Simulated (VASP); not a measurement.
# PbF2 (Fm-3m) in VASP: further runs

The runs below take PbF2 through single point, with revPBE+D4, PBE.

Program: VASP 6.6.1. These are calculated values, not measurements. Logs are shortened: lines on timing, memory, paths and dates and some standing lists are left out, and cuts for length are marked.

## 1. The cell of the first run

It takes space group Fm-3m (No. 225, cubic). The conventional cell has a = 5.940 Å, b = 5.940 Å, c = 5.940 Å, α = 90.00°, β = 90.00°, γ = 90.00°. Within 3.4 Å of Pb (site symmetry m-3m) lie 8 F at 2.57 Å. F (site symmetry -43m) has 4 Pb at 2.57 Å and 6 F at 2.97 Å within 3.4 Å.

## 2. Single point, revPBE+D4

File INCAR:

```
PREC = Accurate ; ENCUT = 600
EDIFF = 1E-6 ; ISMEAR = 0
SIGMA = 0.05 ; LREAL = False
LASPH = True ; NELM = 120
ALGO = Normal ; ISIF = 2
LWAVE = False ; LCHARG = True
GGA = RE ; IVDW = 13
LELF = True ; LVHAR = True
NBANDS = 21 ; GGA_COMPAT = False
```

File KPOINTS:

```
regular mesh
0
Gamma
  8 8 8
```

File POSCAR:

```
PbF2
1.0
    0.0000000000      2.9698479669      2.9698479669
    2.9698479669      0.0000000000      2.9698479669
    2.9698479669      2.9698479669      0.0000000000
Pb F
1 2
Direct
    0.0000000000      0.0000000000      0.0000000000
    0.2500000000      0.2500000000      0.2500000000
    0.7500000000      0.7500000000      0.7500000000
```

Potentials or basis: VASP PAW PBE potentials, release 64 (Pb_d, F).

Started as:

```console
cat potpaw_PBE.64/Pb_d/POTCAR potpaw_PBE.64/F/POTCAR > POTCAR
mpirun -np 1 vasp_std > vasp.out
```

OUTCAR:

```text
PREC = Accurate
   ENCUT = 600
   EDIFF = 1E-6
   ISMEAR = 0
   LREAL = False
   LASPH = True
   NELM = 120
   ISIF = 2
   GGA = RE
   IVDW = 13

 ion  position               nearest neighbor table
   1  0.000  0.000  0.000-   2 2.57   3 2.57   3 2.57   3 2.57   3 2.57   2 2.57   2 2.57   2 2.57

   2  0.250  0.250  0.250-   1 2.57   1 2.57   1 2.57   1 2.57
   3  0.750  0.750  0.750-   1 2.57   1 2.57   1 2.57   1 2.57

  LATTYP: Found a face centered cubic cell.
 ALAT       =     5.9396959338

  Lattice vectors:

 A1 = (   0.0000000000,   2.9698479669,   2.9698479669)
 A2 = (   2.9698479669,   0.0000000000,   2.9698479669)
 A3 = (   2.9698479669,   2.9698479669,   0.0000000000)

Analysis of symmetry for initial positions (statically):
=====================================================================
 Subroutine PRICEL returns:
 Original cell was already a primitive cell.

 Routine SETGRP: Setting up the symmetry group for a
 face centered cubic supercell.

 Subroutine GETGRP returns: Found 48 space group operations
 (whereof 48 operations were pure point group operations)
 out of a pool of 48 trial point group operations.

The static configuration has the point symmetry O_h .

Analysis of symmetry for dynamics (positions and initial velocities):
=====================================================================
 Subroutine PRICEL returns:
 Original cell was already a primitive cell.

 Routine SETGRP: Setting up the symmetry group for a
 face centered cubic supercell.

 Subroutine GETGRP returns: Found 48 space group operations
 (whereof 48 operations were pure point group operations)
 out of a pool of 48 trial point group operations.

The dynamic configuration has the point symmetry O_h .

 Subroutine INISYM returns: Found 48 space group operations
 (whereof 48 operations are pure point group operations),
 and found     1 'primitive' translations

----------------------------------------------------------------------------------------

                                     Primitive cell

  volume of cell :      52.3881

  direct lattice vectors                    reciprocal lattice vectors
     0.000000000  2.969847967  2.969847967    -0.168358787  0.168358787  0.168358787
     2.969847967  0.000000000  2.969847967     0.168358787 -0.168358787  0.168358787
     2.969847967  2.969847967  0.000000000     0.168358787  0.168358787 -0.168358787

  length of vectors
     4.199999273  4.199999273  4.199999273     0.291605972  0.291605972  0.291605972

  position of ions in fractional coordinates (direct lattice)
     0.000000000  0.000000000  0.000000000
     0.250000000  0.250000000  0.250000000
     0.750000000  0.750000000  0.750000000

  ion indices of the primitive-cell ions
   primitive index   ion index
                 1           1
                 2           2
                 3           3

----------------------------------------------------------------------------------------

 KPOINTS: regular mesh

Automatic generation of k-mesh.
 Grid dimensions read from file:
 generate k-points for:    8    8    8

 Generating k-lattice:

  Cartesian coordinates                     Fractional coordinates (reciprocal lattice)
    -0.021044848  0.021044848  0.021044848     0.125000000  0.000000000  0.000000000
     0.021044848 -0.021044848  0.021044848     0.000000000  0.125000000  0.000000000
     0.021044848  0.021044848 -0.021044848     0.000000000  0.000000000  0.125000000

  Length of vectors
     0.036450747  0.036450747  0.036450747

  Shift w.r.t. Gamma in fractional coordinates (k-lattice)
     0.000000000  0.000000000  0.000000000

 Subroutine IBZKPT returns following result:
 ===========================================

 Found     29 irreducible k-points:

 Following reciprocal coordinates:
            Coordinates               Weight
  0.000000  0.000000  0.000000      1.000000
  0.125000  0.000000  0.000000      8.000000
  0.250000  0.000000  0.000000      8.000000
  0.375000  0.000000  0.000000      8.000000
  0.500000  0.000000  0.000000      4.000000
  0.125000  0.125000  0.000000      6.000000
[... 16 lines left out ...]
  0.500000  0.250000  0.125000     48.000000
 -0.375000  0.250000  0.125000     24.000000
 [... further k-points ...]
   k-points           NKPTS =     29   k-points in BZ     NKDIM =     29   number of bands    NBANDS=     21
   number of dos      NEDOS =    301   number of ions     NIONS =      3
   total plane-waves  NPLWV =  46656
   dimension x,y,z NGX =    36 NGY =   36 NGZ =   36
   dimension x,y,z NGXF=    72 NGYF=   72 NGZF=   72
   ions per type =               1   2
   NGX,Y,Z   is equivalent  to a cutoff of  14.25, 14.25, 14.25 a.u.
   NGXF,Y,Z  is equivalent  to a cutoff of  28.50, 28.50, 28.50 a.u.
 SYSTEM =  unknown system
   PREC   = accura    normal or accurate (medium, high low for compatibility)
   ISTART =      0    job   : 0-new  1-cont  2-samecut
   ICHARG =      2    charge: 1-file 2-atom 10-const
   ISPIN  =      1    spin polarized calculation?
   LNONCOLLINEAR =      F non collinear calculations
   LSORBIT =      F    spin-orbit coupling
   LASPH  =      T    aspherical Exc in radial PAW
   ENCUT  =  600.0 eV  44.10 Ry    6.64 a.u.   8.39  8.39  8.39*2*pi/ulx,y,z
   NELM   =    120;   NELMIN=  2; NELMDL= -5     # of ELM steps
   EDIFF  = 0.1E-05   stopping-criterion for ELM
   LREAL  =      F    real-space projection
   EDIFFG = 0.1E-04   stopping-criterion for IOM
   NSW    =      0    number of steps for IOM
   IBRION =     -1    ionic relax: 0-MD 1-quasi-New 2-CG
   NFREE  =      0    steps in history (QN), initial steepest desc. (CG)
   ISIF   =      2    stress and relaxation
   ISYM   =      2    0-nonsym 1-usesym 2-fastsym
   POTIM  = 0.5000    time-step for ionic-motion
   TEBEG  =    0.0;   TEEND  =   0.0 temperature during run
   PSTRESS=    0.0 pullay stress
   NELECT =      28.0000    total number of electrons
   NUPDOWN=      -1.0000    fix difference up-down
   EMIN   =  10.00;   EMAX   =-10.00  energy-range for DOS
   EFERMI =   0.00;   METHOD = LEGACY
   ISMEAR =     0;   SIGMA  =   0.05  broadening in eV -4-tet -1-fermi 0-gaus
   EFERMI_NEDOS =   21; number of points for ismear=-14 and -15
   IALGO  =     38    algorithm
   IMIX   =      4    mixing-type and parameters
     AMIX     =   0.40;   BMIX     =  1.00
     AMIX_MAG =   1.60;   BMIX_MAG =  1.00
  volume/ion in A,a.u.               =      17.46       117.84
  Fermi-wavevector in a.u.,A,eV,Ry     =   1.328566  2.510627 24.015492  1.765089
  Thomas-Fermi vector in A             =   2.457794
   LORBIT       =      0    0 simple, 1 ext, 2 COOP (PROOUT), +10 PAW based schemes
   GGA     = RE    functional components
   LHFCALC =     F    Hartree Fock is set to
   AEXX    =    0.0000 exact exchange contribution
   IVDW    =    13    specifies the selected vdW correction
   LEPSILON=     F    determine dielectric tensor
   LRPA    =     F    only Hartree local field effects (RPA)
 non-spin polarized calculation
 Gauss-broadening in eV      SIGMA  =   0.05
  energy-cutoff  :      600.00
  volume of cell :       52.39
 maximum number of plane-waves:      1807
 NGX is ok and might be reduce to    36

 number of electron      28.0000006 magnetization

 Free energy of the ion-electron system (eV)
  ---------------------------------------------------
  ext. energy  EPLUGINS =         0.00000000
  ---------------------------------------------------
  free energy    TOTEN  =       -13.52310242 eV

  energy without entropy =      -13.52310242  energy(sigma->0) =      -13.52310242

 E-fermi :   2.2101     XC(G=0):  -9.0853

 val. band max:        1.9572763446   @ k =  -0.2500   0.5000   0.2500
 cond. band min:       6.4773615931   @ k =   0.5000   0.5000   0.0000
 fundamental gap:      4.5200852484
 Fermi energy:         2.2101291172

 k-point     1 :       0.0000    0.0000    0.0000
  band No.  band energies     occupation
      1     -19.1671      2.00000
      2     -18.5713      2.00000
      3     -12.5452      2.00000
      4     -12.5452      2.00000
      5     -12.5452      2.00000
      6     -12.4982      2.00000
[... 13 lines left out ...]
     20      17.2525      0.00000
     21      19.5744      0.00000

 k-point     2 :       0.1250    0.0000    0.0000
  band No.  band energies     occupation
      1     -19.1383      2.00000
      2     -18.5974      2.00000
      3     -12.5394      2.00000
      4     -12.5394      2.00000
      5     -12.5147      2.00000
      6     -12.4980      2.00000
[... 13 lines left out ...]
     20      16.8466      0.00000
     21      19.0485      0.00000

 k-point     3 :       0.2500    0.0000    0.0000
  band No.  band energies     occupation
      1     -19.0625      2.00000
      2     -18.6655      2.00000
      3     -12.5314      2.00000
      4     -12.5314      2.00000
      5     -12.4914      2.00000
      6     -12.4914      2.00000
[... 13 lines left out ...]
     20      16.2977      0.00000
     21      17.8217      0.00000

 k-point     4 :       0.3750    0.0000    0.0000
  band No.  band energies     occupation
      1     -18.9651      2.00000
      2     -18.7529      2.00000
      3     -12.5317      2.00000
      4     -12.5317      2.00000
      5     -12.4763      2.00000
      6     -12.4763      2.00000
[... 13 lines left out ...]
     20      15.9914      0.00000
     21      16.7703      0.00000

 k-point     5 :       0.5000    0.0000    0.0000
  band No.  band energies     occupation
      1     -18.8915      2.00000
      2     -18.8216      2.00000
      3     -12.5330      2.00000
      4     -12.5330      2.00000
      5     -12.4687      2.00000
      6     -12.4687      2.00000
[... 13 lines left out ...]
     20      15.9065      0.00000
     21      16.3471      0.00000

 k-point     6 :       0.1250    0.1250    0.0000
  band No.  band energies     occupation
      1     -19.1292      2.00000
      2     -18.6055      2.00000
      3     -12.5334      2.00000
      4     -12.5334      2.00000
      5     -12.5111      2.00000
      6     -12.5026      2.00000
[... 13 lines left out ...]
     20      17.3955      0.00000
     21      18.9814      0.00000

 k-point     7 :       0.2500    0.1250    0.0000
  band No.  band energies     occupation
      1     -19.0708      2.00000
      2     -18.6573      2.00000
      3     -12.5229      2.00000
      4     -12.5228      2.00000
      5     -12.5026      2.00000
      6     -12.4885      2.00000
[... 13 lines left out ...]
     20      17.1198      0.00000
     21      18.5334      0.00000
[... 291 lines left out ...]
      1     -18.8671      2.00000
      2     -18.8303      2.00000
      3     -12.5212      2.00000
      4     -12.4857      2.00000
      5     -12.4729      2.00000
      6     -12.4217      2.00000
[... 13 lines left out ...]
     20      17.5331      0.00000
     21      18.8800      0.00000

 k-point    21 :       0.5000    0.5000    0.0000
  band No.  band energies     occupation
      1     -18.8995      2.00000
      2     -18.7959      2.00000
      3     -12.5317      2.00000
      4     -12.4752      2.00000
      5     -12.4620      2.00000
      6     -12.4620      2.00000
[... 13 lines left out ...]
     20      18.7894      0.00000
     21      19.4314      0.00000

 k-point    22 :       0.3750    0.2500    0.1250
  band No.  band energies     occupation
      1     -19.0092      2.00000
      2     -18.7104      2.00000
      3     -12.5162      2.00000
      4     -12.5079      2.00000
      5     -12.5017      2.00000
      6     -12.4724      2.00000
[... 13 lines left out ...]
     20      17.4633      0.00000
     21      18.2205      0.00000

 k-point    23 :       0.5000    0.2500    0.1250
  band No.  band energies     occupation
      1     -18.9316      2.00000
      2     -18.7778      2.00000
      3     -12.5169      2.00000
      4     -12.5069      2.00000
      5     -12.4830      2.00000
      6     -12.4496      2.00000
[... 13 lines left out ...]
     20      17.9768      0.00000
     21      18.5131      0.00000

 k-point    24 :      -0.3750    0.2500    0.1250
  band No.  band energies     occupation
      1     -18.8699      2.00000
      2     -18.8349      2.00000
      3     -12.5171      2.00000
      4     -12.5089      2.00000
      5     -12.4717      2.00000
      6     -12.4406      2.00000
[... 13 lines left out ...]
     20      18.1644      0.00000
     21      18.6725      0.00000

 [... further k-points ...]

------------------------ aborting loop because EDIFF is reached ----------------------------------------

  DFT-D4 for vdW energy calculation

  Edisp (eV):   -0.95199

  FORCE on cell =-STRESS in cart. coord.  units (eV):
  Direction    XX          YY          ZZ          XY          YZ          ZX
  --------------------------------------------------------------------------------------
  -------------------------------------------------------------------------------------
  Total       2.83902     2.83902     2.83902    -0.00000    -0.00000     0.00000
  in kB      86.82544    86.82544    86.82544    -0.00000    -0.00000     0.00000
  external pressure =       86.83 kB  Pullay stress =        0.00 kB

 VOLUME and BASIS-vectors are now :
 -----------------------------------------------------------------------------
  energy-cutoff  :      600.00
  volume of cell :       52.39
      direct lattice vectors                 reciprocal lattice vectors
     0.000000000  2.969847967  2.969847967    -0.168358787  0.168358787  0.168358787
     2.969847967  0.000000000  2.969847967     0.168358787 -0.168358787  0.168358787
     2.969847967  2.969847967  0.000000000     0.168358787  0.168358787 -0.168358787

 POSITION                                       TOTAL-FORCE (eV/Angst)
 -----------------------------------------------------------------------------------
      0.00000      0.00000      0.00000        -0.000000     -0.000000      0.000000
      1.48492      1.48492      1.48492         0.000000      0.000000     -0.000000
      4.45477      4.45477      4.45477        -0.000000     -0.000000      0.000000
 -----------------------------------------------------------------------------------
    total drift:                                0.000000      0.000000      0.000000

  FREE ENERGIE OF THE ION-ELECTRON SYSTEM (eV)
  ---------------------------------------------------
  free  energy   TOTEN  =       -14.4750917991 eV

  energy  without entropy=      -14.4750917991  energy(sigma->0) =      -14.47509180
```

It took 63 s on 1 thread of Intel Xeon 8481C, shared host; peak memory 0.22 GiB.

Results:

| Quantity | Value |
| --- | --- |
| Free energy | -14.4751 eV |
| Pressure | 8.7 GPa |
| Band gap on the k mesh | 4.52 eV (least direct gap 4.66 eV) |
| Dispersion energy per atom | -0.317 eV |

Levels at points of the mesh, in eV from the valence-band top:
| k point | band 11 | band 12 | band 13 | band 14 | band 15 | band 16 | band 17 | band 18 |
| --- | --- | --- | --- | --- | --- | --- | --- | --- |
| (0.00, 0.00, 0.00) | -2.42 | -1.93 | -1.93 | -1.93 | 6.85 | 6.85 | 6.85 | 10.96 |
| (0.50, 0.00, 0.00) | -2.62 | -2.10 | -2.10 | -0.03 | 5.16 | 7.71 | 7.71 | 13.51 |
| (0.50, 0.50, 0.00) | -1.52 | -1.52 | -1.52 | -0.14 | 4.52 | 7.95 | 7.95 | 9.31 |

Caveat: the cell stands under pressure; the PAW data sets were made with another functional, which shifts forces and pressure a little; spin-orbit coupling is left out, which moves the levels of the heavy elements.

[end of part 1 of 2]

The gap in the log of VASP goes by the Fermi energy; the results here count the filled bands.